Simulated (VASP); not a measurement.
# Mg3Zr (P1) in VASP: a series of runs

The runs below take Mg3Zr through single point, with LDA.

All numbers are computed with VASP 6.6.1; they aren't measurements. Logs are shortened: lines on timing, memory, paths and dates and some standing lists are left out, and cuts for length are marked.

### 1 The cell of the first run

The typed cell holds 4 atoms: a = 4.978 Å, b = 4.979 Å, c = 4.978 Å, α = 60.02°, β = 60.02°, γ = 60.01°.

### 2 Single point, LDA

The input, INCAR:

```
PREC = Accurate ; ENCUT = 520
EDIFF = 1E-6 ; ISMEAR = 0
SIGMA = 0.05 ; LREAL = False
LASPH = True ; NELM = 100
ALGO = Normal ; ISIF = 2
LWAVE = False ; LCHARG = True
GGA = CA ; LELF = True
LVHAR = True ; NBANDS = 17
```

The input, KPOINTS:

```
regular mesh
0
Gamma
  5 5 5
```

The input, POSCAR:

```
Mg3Zr
1.0
   -0.0004648663      3.5193439381      3.5201499847
    3.5207813479     -0.0011174796      3.5208025979
    3.5206030753      3.5198182787     -0.0009392069
Mg Zr
3 1
Direct
    0.0067132428     -0.0038560136      0.0004855966
    0.2472001759      0.2628349287      0.2273289505
    0.7454905741      0.7722036711      0.7395067533
    0.5190060310      0.4886670415      0.5070007546
```

Potentials or basis: VASP PAW LDA potentials, release 64 (Mg, Zr_sv).

On the command line:

```bash
cat potpaw_LDA.64/Mg/POTCAR potpaw_LDA.64/Zr_sv/POTCAR > POTCAR
mpirun -np 1 vasp_std > vasp.out
```

OUTCAR:

```text
PREC = Accurate
   ENCUT = 520
   EDIFF = 1E-6
   ISMEAR = 0
   LREAL = False
   LASPH = True
   NELM = 100
   ISIF = 2
   GGA = CA

 ion  position               nearest neighbor table
   1  0.007  0.996  0.000-   2 2.98   2 2.99   3 3.00   3 3.01   3 3.03   2 3.09   2 3.14   3 3.16
                             4 3.45   4 3.50   4 3.52   4 3.52   4 3.54   4 3.59
   2  0.247  0.263  0.227-   4 2.93   4 2.96   1 2.98   1 2.99   1 3.09   1 3.14   4 3.15   4 3.16
                             3 3.45   3 3.48   3 3.50   3 3.55   3 3.56   3 3.60
   3  0.745  0.772  0.740-   4 2.91   1 3.00   1 3.01   4 3.02   1 3.03   4 3.12   4 3.15   1 3.16
                             2 3.45   2 3.48   2 3.50   2 3.55   2 3.56   2 3.60
   4  0.519  0.489  0.507-   3 2.91   2 2.93   2 2.96   3 3.02   3 3.12   3 3.15   2 3.15   2 3.16
                             1 3.45   1 3.50   1 3.52   1 3.52   1 3.54   1 3.59

  LATTYP: Found a triclinic cell.
 ALAT       =     8.6233801783
 B/A-ratio  =     0.5772300235
 C/A-ratio  =     0.8165996604
 COS(alpha) =     0.0001867452
 COS(beta)  =     0.4084408513
 COS(gamma) =     0.8659873922

  Lattice vectors:

 A1 = (  -3.5215328079,   3.5188695975,   7.0412391763)
 A2 = (  -0.0004648663,   3.5193439381,   3.5201499847)
 A3 = (  -7.0418492895,   0.0006431390,   0.0002865937)

Analysis of symmetry for initial positions (statically):
=====================================================================
 Subroutine PRICEL returns:
 Original cell was already a primitive cell.

 Routine SETGRP: Setting up the symmetry group for a
 triclinic supercell.

 Subroutine GETGRP returns: Found  1 space group operations
 (whereof  1 operations were pure point group operations)
 out of a pool of  2 trial point group operations.

The static configuration has the point symmetry C_1 .

Analysis of symmetry for dynamics (positions and initial velocities):
=====================================================================
 Subroutine PRICEL returns:
 Original cell was already a primitive cell.

 Routine SETGRP: Setting up the symmetry group for a
 triclinic supercell.

 Subroutine GETGRP returns: Found  1 space group operations
 (whereof  1 operations were pure point group operations)
 out of a pool of  2 trial point group operations.

The dynamic configuration has the point symmetry C_1 .

 Subroutine INISYM returns: Found  1 space group operations
 (whereof  1 operations are pure point group operations),
 and found     1 'primitive' translations

----------------------------------------------------------------------------------------

                                     Primitive cell

  volume of cell :      87.2782

  direct lattice vectors                    reciprocal lattice vectors
    -0.000464866  3.519343938  3.520149985    -0.141989396  0.142058955  0.142033628
     3.520781348 -0.001117480  3.520802598     0.142000961 -0.141994737  0.141980976
     3.520603075  3.519818279 -0.000939207     0.142015344  0.142020685 -0.141969411

  length of vectors
     4.977673943  4.979151884  4.978329801     0.245998550  0.245937748  0.245954359

  position of ions in fractional coordinates (direct lattice)
     0.006713243  0.996143986  0.000485597
     0.247200176  0.262834929  0.227328951
     0.745490574  0.772203671  0.739506753
     0.519006031  0.488667042  0.507000755

  ion indices of the primitive-cell ions
   primitive index   ion index
                 1           1
                 2           2
                 3           3
                 4           4

----------------------------------------------------------------------------------------

 KPOINTS: regular mesh

Automatic generation of k-mesh.
 Grid dimensions read from file:
 generate k-points for:    5    5    5

 Generating k-lattice:

  Cartesian coordinates                     Fractional coordinates (reciprocal lattice)
    -0.028397879  0.028411791  0.028406726     0.200000000  0.000000000  0.000000000
     0.028400192 -0.028398947  0.028396195     0.000000000  0.200000000  0.000000000
     0.028403069  0.028404137 -0.028393882    -0.000000000  0.000000000  0.200000000

  Length of vectors
     0.049199710  0.049187550  0.049190872

  Shift w.r.t. Gamma in fractional coordinates (k-lattice)
     0.000000000  0.000000000  0.000000000

 Subroutine IBZKPT returns following result:
 ===========================================

 Found     63 irreducible k-points:

 Following reciprocal coordinates:
            Coordinates               Weight
  0.000000  0.000000  0.000000      1.000000
  0.200000  0.000000 -0.000000      2.000000
  0.400000  0.000000 -0.000000      2.000000
 -0.000000  0.200000  0.000000      2.000000
  0.200000  0.200000 -0.000000      2.000000
  0.400000  0.200000 -0.000000      2.000000
[... 16 lines left out ...]
 -0.200000  0.200000  0.200000      2.000000
 -0.000000  0.400000  0.200000      2.000000
 [... further k-points ...]
   k-points           NKPTS =     63   k-points in BZ     NKDIM =     63   number of bands    NBANDS=     17
   number of dos      NEDOS =    301   number of ions     NIONS =      4
   total plane-waves  NPLWV =  64000
   dimension x,y,z NGX =    40 NGY =   40 NGZ =   40
   dimension x,y,z NGXF=    80 NGYF=   80 NGZF=   80
   ions per type =               3   1
   NGX,Y,Z   is equivalent  to a cutoff of  13.36, 13.36, 13.36 a.u.
   NGXF,Y,Z  is equivalent  to a cutoff of  26.72, 26.71, 26.72 a.u.
 SYSTEM =  unknown system
   PREC   = accura    normal or accurate (medium, high low for compatibility)
   ISTART =      0    job   : 0-new  1-cont  2-samecut
   ICHARG =      2    charge: 1-file 2-atom 10-const
   ISPIN  =      1    spin polarized calculation?
   LNONCOLLINEAR =      F non collinear calculations
   LSORBIT =      F    spin-orbit coupling
   LASPH  =      T    aspherical Exc in radial PAW
   ENCUT  =  520.0 eV  38.22 Ry    6.18 a.u.   9.26  9.26  9.26*2*pi/ulx,y,z
   NELM   =    100;   NELMIN=  2; NELMDL= -5     # of ELM steps
   EDIFF  = 0.1E-05   stopping-criterion for ELM
   LREAL  =      F    real-space projection
   EDIFFG = 0.1E-04   stopping-criterion for IOM
   NSW    =      0    number of steps for IOM
   IBRION =     -1    ionic relax: 0-MD 1-quasi-New 2-CG
   NFREE  =      0    steps in history (QN), initial steepest desc. (CG)
   ISIF   =      2    stress and relaxation
   ISYM   =      2    0-nonsym 1-usesym 2-fastsym
   POTIM  = 0.5000    time-step for ionic-motion
   TEBEG  =    0.0;   TEEND  =   0.0 temperature during run
   PSTRESS=    0.0 pullay stress
   NELECT =      18.0000    total number of electrons
   NUPDOWN=      -1.0000    fix difference up-down
   EMIN   =  10.00;   EMAX   =-10.00  energy-range for DOS
   EFERMI =   0.00;   METHOD = LEGACY
   ISMEAR =     0;   SIGMA  =   0.05  broadening in eV -4-tet -1-fermi 0-gaus
   EFERMI_NEDOS =   21; number of points for ismear=-14 and -15
   IALGO  =     38    algorithm
   IMIX   =      4    mixing-type and parameters
     AMIX     =   0.40;   BMIX     =  1.00
     AMIX_MAG =   1.60;   BMIX_MAG =  1.00
  volume/ion in A,a.u.               =      21.82       147.25
  Fermi-wavevector in a.u.,A,eV,Ry     =   0.967231  1.827802 12.728745  0.935536
  Thomas-Fermi vector in A             =   2.097100
   LORBIT       =      0    0 simple, 1 ext, 2 COOP (PROOUT), +10 PAW based schemes
   GGA     = CA    functional components
   LHFCALC =     F    Hartree Fock is set to
   AEXX    =    0.0000 exact exchange contribution
   IVDW    =     0    specifies the selected vdW correction
   LEPSILON=     F    determine dielectric tensor
   LRPA    =     F    only Hartree local field effects (RPA)
 non-spin polarized calculation
 Gauss-broadening in eV      SIGMA  =   0.05
  energy-cutoff  :      520.00
  volume of cell :       87.28
 maximum number of plane-waves:      2397
 NGX is ok and might be reduce to    40
   NGX = 19   NGY = 19   NGZ = 19

 number of electron      18.0000000 magnetization

 Free energy of the ion-electron system (eV)
  ---------------------------------------------------
  ext. energy  EPLUGINS =         0.00000000
  ---------------------------------------------------
  free energy    TOTEN  =       -14.27860607 eV

  energy without entropy =      -14.27460005  energy(sigma->0) =      -14.27660306

 E-fermi :   4.2434     XC(G=0):  -9.5800

 val. band max:        4.2377030396   @ k =   0.4000  -0.0000   0.4000
 cond. band min:       4.3429469420   @ k =  -0.2000  -0.4000   0.2000
 fundamental gap:      0.1052439023
 Fermi energy:         4.2434463127

 k-point     1 :       0.0000    0.0000    0.0000
  band No.  band energies     occupation
      1     -44.7403      2.00000
      2     -22.9224      2.00000
      3     -22.9183      2.00000
      4     -22.9113      2.00000
      5      -2.4271      2.00000
      6       3.1668      2.00000
[... 9 lines left out ...]
     16       9.5047      0.00000
     17       9.5442      0.00000

 k-point     2 :       0.2000    0.0000   -0.0000
  band No.  band energies     occupation
      1     -44.7402      2.00000
      2     -22.9232      2.00000
      3     -22.9208      2.00000
      4     -22.9122      2.00000
      5      -2.0296      2.00000
      6       2.4099      2.00000
[... 9 lines left out ...]
     16       8.7176      0.00000
     17       8.8429      0.00000

 k-point     3 :       0.4000    0.0000   -0.0000
  band No.  band energies     occupation
      1     -44.7400      2.00000
      2     -22.9263      2.00000
      3     -22.9231      2.00000
      4     -22.9134      2.00000
      5      -0.9017      2.00000
      6       0.7520      2.00000
[... 392 lines left out ...]
 k-point    23 :      -0.2000    0.2000    0.2000
  band No.  band energies     occupation
      1     -44.7400      2.00000
      2     -22.9258      2.00000
      3     -22.9238      2.00000
      4     -22.9137      2.00000
      5      -1.0193      2.00000
      6       1.5516      2.00000
[... 9 lines left out ...]
     16       9.3243      0.00000
     17       9.7828      0.00000

 k-point    24 :      -0.0000    0.4000    0.2000
  band No.  band energies     occupation
      1     -44.7400      2.00000
      2     -22.9275      2.00000
      3     -22.9219      2.00000
      4     -22.9139      2.00000
      5      -1.0182      2.00000
      6       1.5326      2.00000
[... 9 lines left out ...]
     16       9.2705      0.00000
     17       9.7845      0.00000

 [... further k-points ...]

------------------------ aborting loop because EDIFF is reached ----------------------------------------

  FORCE on cell =-STRESS in cart. coord.  units (eV):
  Direction    XX          YY          ZZ          XY          YZ          ZX
  --------------------------------------------------------------------------------------
  -------------------------------------------------------------------------------------
  Total       -1.6578525     -1.8504478     -1.6513532     -0.0799230     -0.2066779     -0.0459852
  in kB      -30.4334026    -33.9688977    -30.3140943     -1.4671571     -3.7940125     -0.8441553
  external PRESSURE =     -31.5721315 kB  Pullay stress =       0.0000000 kB

 VOLUME and BASIS-vectors are now :
 -----------------------------------------------------------------------------
  energy-cutoff  :      520.00
  volume of cell :       87.28
      direct lattice vectors                 reciprocal lattice vectors
    -0.000464866  3.519343938  3.520149985    -0.141989396  0.142058955  0.142033628
     3.520781348 -0.001117480  3.520802598     0.142000961 -0.141994737  0.141980976
     3.520603075  3.519818279 -0.000939207     0.142015344  0.142020685 -0.141969411

 POSITION                                       TOTAL-FORCE (eV/Angst)
 -----------------------------------------------------------------------------------
      3.50891      0.02422      3.53086         0.037616     -0.235531      0.091436
      1.72560      1.66985      1.79536         0.088720      0.613667     -0.065014
      5.32192      5.22570      5.34232        -0.240992      0.473511     -0.194244
      3.50520      3.61057      3.54700         0.114656     -0.851647      0.167822
 -----------------------------------------------------------------------------------
    total drift:                               -0.000019      0.000340     -0.000045

  FREE ENERGIE OF THE ION-ELECTRON SYSTEM (eV)
  ---------------------------------------------------
  free  energy   TOTEN  =       -14.2786060714 eV

  energy  without entropy=      -14.2746000520  energy(sigma->0) =      -14.27660306
```

It took 2.1 min on 1 thread of Intel Xeon 8259CL, shared host; peak memory 0.26 GiB.

What came out:

```
Free energy            : -14.2786 eV
Pressure               : -3.2 GPa
Largest force          : 0.876 eV/Å
Band gap on the k mesh : zero (bands 9 and 10 overlap by 0.50 eV)
```

Forces on the atoms (eV/Å):
```
Mg   0.038 -0.236  0.091
Mg   0.089  0.614 -0.065
Mg  -0.241  0.474 -0.194
Zr   0.115 -0.852  0.168
```

Caveat: the cell stands under tension.

### 3 Single point, LDA

This run uses another cell than the first one, of 21.91 Å³/atom.

The input, INCAR:

```
SYSTEM = Mg3Zr
  PREC = Accurate
  ENCUT = 520
  EDIFF = 1E-7
  ISMEAR = 0
  SIGMA = 0.05
  LREAL = .FALSE.
  LASPH = .TRUE.
  NELM = 100
  ALGO = Normal
  ISIF = 2
  LWAVE = .FALSE.
  LCHARG = .FALSE.
  NBANDS = 17
```

The input, KPOINTS:

```
regular mesh
0
G
  5 5 5
  0 0 0
```

The input, POSCAR:

```
Mg3Zr
1.0
    0.0000000000      3.5255800000      3.5255800000
    3.5255800000      0.0000000000      3.5255800000
    3.5255800000      3.5255800000      0.0000000000
Mg Zr
3 1
Direct
    0.0071398657     -0.0046685471      0.0011311583
    0.2461740347      0.2641873983      0.2256118201
    0.7443165898      0.7742822346      0.7385050370
    0.5207795393      0.4860485259      0.5090740514
```

Potentials or basis: VASP PAW LDA potentials, release 64 (Mg, Zr_sv).

On the command line:

```bash
cat potpaw_LDA.64/Mg/POTCAR potpaw_LDA.64/Zr_sv/POTCAR > POTCAR
mpirun -np 1 vasp_std > vasp.out
```

It took 2.5 min on 1 thread of Intel Xeon 8259CL, shared host; peak memory 0.26 GiB.

It converged, with:

| Item | Value |
| --- | --- |
| Free energy | -14.2451 eV |
| Pressure | -3.2 GPa |
| Largest force | 0.990 eV/Å |
| Band gap on the k mesh | zero (bands 9 and 10 overlap by 0.49 eV) |

Forces on the atoms (eV/Å):
```
Mg   0.041 -0.263  0.096
Mg   0.091  0.682 -0.081
Mg  -0.268  0.540 -0.224
Zr   0.135 -0.958  0.209
```

Stress tensor (GPa, compression positive):
```
-3.09 -0.19 -0.08
-0.19 -3.54 -0.46
-0.08 -0.46 -3.07
```

Levels at points of the mesh, in eV from the Fermi level:
```
           k point  band 6  band 7  band 8  band 9  band 10  band 11  band 12  band 13
(0.00, 0.00, 0.00)   -1.07   -1.05   -1.03    0.14     0.15     2.06     2.13     2.19
```

Caveat: the cell stands under tension.
